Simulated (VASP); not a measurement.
# BSbH2 in VASP: a series of runs, part 2 of 3

VASP 6.6.1.

## 3. Single point, r2SCAN

The input, POSCAR:

```
BSbH2
1.0
    3.7316309718      0.0000000000      0.0000000000
   -1.8658154859      3.2316872191      0.0000000000
    0.0000000000      0.0000000000     32.0000000000
B Sb H
1 1 2
Direct
    0.3333333333      0.6666666667      0.5096137039
    0.6666666667      0.3333333333      0.4897426182
    0.3333333333      0.6666666667      0.5473319649
    0.6666666667      0.3333333333      0.4361242131
```

The input, INCAR.step1:

```
  ALGO = Normal
  DIPOL = 0.5 0.5 0.496
  EDIFF = 1E-5
  ENCUT = 460
  GGA = PE
  GGA_COMPAT = False
  IDIPOL = 3
  ISMEAR = 0
  LASPH = True
  LCHARG = False
  LDIPOL = True
  LREAL = False
  LWAVE = True
  NBANDS = 18
  NELM = 120
  NELMDL = -8
  PREC = Accurate
  SIGMA = 0.02
```

The input, INCAR.step2:

```
  ALGO = Normal
  DIPOL = 0.5 0.5 0.496
  EDIFF = 1E-6
  ENCUT = 460
  GGA_COMPAT = False
  IDIPOL = 3
  ISIF = 2
  ISMEAR = 0
  ISTART = 1
  LASPH = True
  LCHARG = True
  LDIPOL = True
  LELF = True
  LMIXTAU = True
  LREAL = False
  LVACPOTAV = True
  LVHAR = True
  LWAVE = False
  METAGGA = R2SCAN
  NBANDS = 18
  NELM = 120
  PREC = Accurate
  SIGMA = 0.02
```

The input, KPOINTS:

```
k-points
0
Gamma
  9 9 1
```

Potentials or basis: VASP PAW PBE potentials, release 64 (B, Sb_d_GW, H).

On the command line:

```console
$ cat potpaw_PBE.64/B/POTCAR potpaw_PBE.64/Sb_d_GW/POTCAR potpaw_PBE.64/H/POTCAR > POTCAR
$ cp INCAR.step1 INCAR
$ mpirun -np 1 vasp_std > vasp.out
$ cp INCAR.step2 INCAR
$ mpirun -np 1 vasp_std > vasp.out
```

OUTCAR:

```text
EDIFF = 1E-6
   ENCUT = 460
   ISIF = 2
   ISMEAR = 0
   ISTART = 1
   LASPH = True
   LREAL = False
   METAGGA = R2SCAN
   NELM = 120
   PREC = Accurate

 ion  position               nearest neighbor table
   1  0.333  0.667  0.510-   3 1.21   2 2.25   2 2.25   2 2.25
   2  0.667  0.333  0.490-   4 1.72   1 2.25   1 2.25   1 2.25
   3  0.333  0.667  0.547-   1 1.21
   4  0.667  0.333  0.436-   2 1.72

  LATTYP: Found a hexagonal cell.
 ALAT       =     3.7316309718
 C/A-ratio  =     8.5753388376

  Lattice vectors:

 A1 = (   3.7316309718,   0.0000000000,   0.0000000000)
 A2 = (  -1.8658154859,   3.2316872191,   0.0000000000)
 A3 = (   0.0000000000,   0.0000000000,  32.0000000000)

Analysis of symmetry for initial positions (statically):
=====================================================================
 Subroutine PRICEL returns:
 Original cell was already a primitive cell.

 Routine SETGRP: Setting up the symmetry group for a
 hexagonal supercell.

 Subroutine GETGRP returns: Found  6 space group operations
 (whereof  6 operations were pure point group operations)
 out of a pool of 24 trial point group operations.

The static configuration has the point symmetry C_3v.

Analysis of symmetry for dynamics (positions and initial velocities):
=====================================================================
 Subroutine PRICEL returns:
 Original cell was already a primitive cell.

 Routine SETGRP: Setting up the symmetry group for a
 hexagonal supercell.

 Subroutine GETGRP returns: Found  6 space group operations
 (whereof  6 operations were pure point group operations)
 out of a pool of 24 trial point group operations.

The dynamic configuration has the point symmetry C_3v.

 Subroutine INISYM returns: Found  6 space group operations
 (whereof  6 operations are pure point group operations),
 and found     1 'primitive' translations

----------------------------------------------------------------------------------------

                                     Primitive cell

  volume of cell :     385.9029

  direct lattice vectors                    reciprocal lattice vectors
     3.731630972  0.000000000  0.000000000     0.267979339  0.154717943  0.000000000
    -1.865815486  3.231687219  0.000000000     0.000000000  0.309435887  0.000000000
     0.000000000  0.000000000 32.000000000     0.000000000  0.000000000  0.031250000

  length of vectors
     3.731630972  3.731630972 32.000000000     0.309435887  0.309435887  0.031250000

  position of ions in fractional coordinates (direct lattice)
     0.333333333  0.666666667  0.509613704
     0.666666667  0.333333333  0.489742618
     0.333333333  0.666666667  0.547331965
     0.666666667  0.333333333  0.436124213

  ion indices of the primitive-cell ions
   primitive index   ion index
                 1           1
                 2           2
                 3           3
                 4           4

[... 33 lines left out ...]
  0.111111  0.111111  0.000000      6.000000
  0.222222  0.111111  0.000000     12.000000
  0.333333  0.111111  0.000000     12.000000
  0.444444  0.111111  0.000000      6.000000
  0.222222  0.222222  0.000000      6.000000
  0.333333  0.222222  0.000000     12.000000
  0.333333  0.333333  0.000000      2.000000
   k-points           NKPTS =     12   k-points in BZ     NKDIM =     12   number of bands    NBANDS=     18
   number of dos      NEDOS =    301   number of ions     NIONS =      4
   total plane-waves  NPLWV = 175616
   dimension x,y,z NGX =    28 NGY =   28 NGZ =  224
   dimension x,y,z NGXF=    56 NGYF=   56 NGZF=  448
   ions per type =               1   1   2
   NGX,Y,Z   is equivalent  to a cutoff of  12.47, 12.47, 11.64 a.u.
   NGXF,Y,Z  is equivalent  to a cutoff of  24.95, 24.95, 23.27 a.u.
 SYSTEM =  unknown system
   PREC   = accura    normal or accurate (medium, high low for compatibility)
   ISTART =      1    job   : 0-new  1-cont  2-samecut
   ICHARG =      0    charge: 1-file 2-atom 10-const
   ISPIN  =      1    spin polarized calculation?
   LNONCOLLINEAR =      F non collinear calculations
   LSORBIT =      F    spin-orbit coupling
   LASPH  =      T    aspherical Exc in radial PAW
   ENCUT  =  460.0 eV  33.81 Ry    5.81 a.u.   6.53  6.53 55.96*2*pi/ulx,y,z
   NELM   =    120;   NELMIN=  2; NELMDL=  0     # of ELM steps
   EDIFF  = 0.1E-05   stopping-criterion for ELM
   LREAL  =      F    real-space projection
   EDIFFG = 0.1E-04   stopping-criterion for IOM
   NSW    =      0    number of steps for IOM
   IBRION =     -1    ionic relax: 0-MD 1-quasi-New 2-CG
   NFREE  =      0    steps in history (QN), initial steepest desc. (CG)
   ISIF   =      2    stress and relaxation
   ISYM   =      2    0-nonsym 1-usesym 2-fastsym
   POTIM  = 0.5000    time-step for ionic-motion
   TEBEG  =    0.0;   TEEND  =   0.0 temperature during run
   PSTRESS=    0.0 pullay stress
   NELECT =      20.0000    total number of electrons
   NUPDOWN=      -1.0000    fix difference up-down
   EMIN   =  10.00;   EMAX   =-10.00  energy-range for DOS
   EFERMI =   0.00;   METHOD = LEGACY
   ISMEAR =     0;   SIGMA  =   0.02  broadening in eV -4-tet -1-fermi 0-gaus
   EFERMI_NEDOS =   21; number of points for ismear=-14 and -15
   IALGO  =     38    algorithm
   IMIX   =      4    mixing-type and parameters
     AMIX     =   0.40;   BMIX     =  1.00
     AMIX_MAG =   1.60;   BMIX_MAG =  1.00
  volume/ion in A,a.u.               =      96.48       651.05
  Fermi-wavevector in a.u.,A,eV,Ry     =   0.610369  1.153429  5.068848  0.372550
  Thomas-Fermi vector in A             =   1.665904
   LORBIT       =      0    0 simple, 1 ext, 2 COOP (PROOUT), +10 PAW based schemes
   METAGGA = R2SCAN    functional components
   LHFCALC =     F    Hartree Fock is set to
   AEXX    =    0.0000 exact exchange contribution
   IVDW    =     0    specifies the selected vdW correction
   LEPSILON=     F    determine dielectric tensor
   LRPA    =     F    only Hartree local field effects (RPA)
 non-spin polarized calculation
 Gauss-broadening in eV      SIGMA  =   0.02
  energy-cutoff  :      460.00
  volume of cell :      385.90
 maximum number of plane-waves:      8775
 NGX is ok and might be reduce to    28
   NGX = 13   NGY = 13   NGZ =111

 number of electron      19.9999999 magnetization

 dipolmoment           0.000000      0.000000      0.022778 electrons x Angstroem

 Free energy of the ion-electron system (eV)
  ---------------------------------------------------
  ext. energy  EPLUGINS =         0.00000000
  ---------------------------------------------------
  free energy    TOTEN  =       -39.33912238 eV

  energy without entropy =      -39.33912238  energy(sigma->0) =      -39.33912238

 E-fermi :  -3.7119     XC(G=0):  -1.5430

 val. band max:       -3.8904319409   @ k =   0.0000   0.0000   0.0000
 cond. band min:      -0.9681093009   @ k =   0.0000   0.0000   0.0000
 fundamental gap:      2.9223226399
 Fermi energy:        -3.7118789036

 k-point     1 :       0.0000    0.0000    0.0000
  band No.  band energies     occupation
      1     -33.2562      2.00000
      2     -33.1718      2.00000
      3     -33.1718      2.00000
      4     -33.1257      2.00000
      5     -33.1257      2.00000
      6     -16.2470      2.00000
[... 229 lines left out ...]
      5     -33.1075      2.00000
      6     -13.3650      2.00000
[... 10 lines left out ...]
     17       5.4837      0.00000
     18       5.5541      0.00000

------------------------ aborting loop because EDIFF is reached ----------------------------------------

 vacuum level on the upper side and lower side of the slab       (xc-potential included)         0.092        -0.127

  FORCE on cell =-STRESS in cart. coord.  units (eV):
  Direction    XX          YY          ZZ          XY          YZ          ZX
  --------------------------------------------------------------------------------------
  -------------------------------------------------------------------------------------
  Total       -0.0354203     -0.0354203     -0.4548060      0.0000000      0.0000000      0.0000000
  in kB       -0.1470568     -0.1470568     -1.8882467      0.0000000      0.0000000      0.0000000
  external PRESSURE =      -0.7274534 kB  Pullay stress =       0.0000000 kB

 VOLUME and BASIS-vectors are now :
 -----------------------------------------------------------------------------
  energy-cutoff  :      460.00
  volume of cell :      385.90
      direct lattice vectors                 reciprocal lattice vectors
     3.731630972  0.000000000  0.000000000     0.267979339  0.154717943  0.000000000
    -1.865815486  3.231687219  0.000000000     0.000000000  0.309435887  0.000000000
     0.000000000  0.000000000 32.000000000     0.000000000  0.000000000  0.031250000

 POSITION                                       TOTAL-FORCE (eV/Angst)
 -----------------------------------------------------------------------------------
     -0.00000      2.15446     16.30764         0.000000      0.000000      0.078309
      1.86582      1.07723     15.67176        -0.000000     -0.000000     -0.112128
     -0.00000      2.15446     17.51462         0.000000      0.000000     -0.105867
      1.86582      1.07723     13.95597         0.000000      0.000000      0.139686
 -----------------------------------------------------------------------------------
    total drift:                                0.000000      0.000000      0.007227

  FREE ENERGIE OF THE ION-ELECTRON SYSTEM (eV)
  ---------------------------------------------------
  free  energy   TOTEN  =       -39.3391223816 eV

  energy  without entropy=      -39.3391223816  energy(sigma->0) =      -39.33912238

 vacuum level on the upper side and lower side of the slab         1.182         0.841
```

Wall time 37 min (1 thread of AMD EPYC, shared host); peak memory 0.5 GiB.

What came out:

```yaml
Free_energy: -39.3391 eV
Largest_force: 0.140 eV/Å
Band_gap_on_the_k_mesh: 2.92 eV
Ionisation_potential_of_the_upper_face: 5.07 eV
```

Forces on the atoms (eV/Å):
```
B    0.000  0.000  0.078
Sb   0.000  0.000 -0.112
H    0.000  0.000 -0.106
H    0.000  0.000  0.140
```

Caveat: the PAW data sets were made with another functional, which shifts forces and pressure a little; spin-orbit coupling is left out, which moves the levels of the heavy elements.

(Part 2 of 3 ends here.)
